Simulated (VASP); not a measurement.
A run of VASP 6.6.1 is set up as follows.

The input INCAR:

```
PREC = Accurate ; ENCUT = 420
EDIFF = 1E-6 ; ISMEAR = 0
SIGMA = 0.04 ; LREAL = F
LASPH = T ; NELM = 200
ALGO = Normal ; ISIF = 2
LWAVE = F ; LCHARG = F
MAGMOM = 0 0 0 0 0 0 ; LORBIT = 11
LSORBIT = T ; GGA_COMPAT = F
LORBMOM = T ; LDIPOL = T
IDIPOL = 3 ; DIPOL = 0.5 0.5 0.647
GGA = PE ; NBANDS = 20
NELMDL = -8
```

The input KPOINTS:

```
Automatic mesh
0
Gamma
  12 12 1
```

The input POSCAR:

```
BAs
1.0
    3.3449295394      0.0000000000      0.0000000000
   -1.6724647697      2.8967939550      0.0000000000
    0.0000000000      0.0000000000     21.3200000000
B As
1 1
Direct
    0.3333333333      0.6666666667      0.6485719938
    0.0000000000      0.0000000000      0.6454860882
```

Potentials or basis: VASP PAW PBE potentials, release 64 (B, As).

The run is started by

```sh
$ cat potpaw_PBE.64/B/POTCAR potpaw_PBE.64/As/POTCAR > POTCAR
$ mpirun -np 1 vasp_ncl > vasp.out
```

Question: What does it give for the net moment?

Answer: 0.00 μB per cell.

Question: Predict the largest force.

Answer: 0.067 eV/Å.

Forces on the atoms (eV/Å):
```
B    0.000  0.000 -0.067
As   0.000  0.000  0.067
```

The PBE single point with spin-orbit coupling behind this (2 atoms in its input) took 8.5 min of wall time on one MPI rank of Intel Xeon 8259CL. The host was shared with other jobs.
